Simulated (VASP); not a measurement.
Crystal: V.

```
V
1.0
     3.02400    0.00000    0.00000
     0.00000    3.02400    0.00000
     0.00000    0.00000    3.02400
V
2
Direct
  0.00000 0.00000 0.00000
  0.50000 0.50000 0.50000
```

Base run:

* Program: VASP 6.6.1
* Functional: PBE
* Potentials or basis: VASP PAW PBE potentials, release 64 (V_sv)
* Cutoff: 500 eV
* k mesh: 10 × 10 × 10
* Occupations: fermi-dirac, width 0.1 eV
* Spin: collinear spin, ferromagnetic start
* Starting moments: [2.0, 2.0] μB
* Hubbard terms: V d U = 4.3 eV

Its results: pressure 18.6 GPa; net moment 2.31 μB per cell; site moments V +1.06 μB.

After a change of settings the same cell gave: pressure 30.8 GPa; net moment 0.00 μB per cell; site moments V +2.29, -2.29 μB. Which change was it?
A. moments at the start from [2.0, 2.0] to [1.78, 1.78]
B. spin from collinear spin, ferromagnetic start to collinear spin, antiferromagnetic start; moments at the start from [2.0, 2.0] to [2.0, -2.0]
C. spin from collinear spin, ferromagnetic start to collinear spin; moments at the start from [2.0, 2.0] to [0.0, 2.0]
D. moments at the start from [2.0, 2.0] to [0.8, 0.8]

B.

Caveats: the cell stands under pressure; the U is typed as a test and isn't derived for this compound; the antiferromagnetic order is the one typed at the start, and another may lie lower (at least some runs).

Run times: 7 timed runs behind this (PBE+U single point; inputs of 2 atoms) needed 33 s to 2.4 min of wall time each (median 1.8 min), on one MPI rank of Intel Xeon 8259CL. Launch command: `mpirun -np 1 vasp_std > vasp.out`. The hosts were shared, so the times are rough.
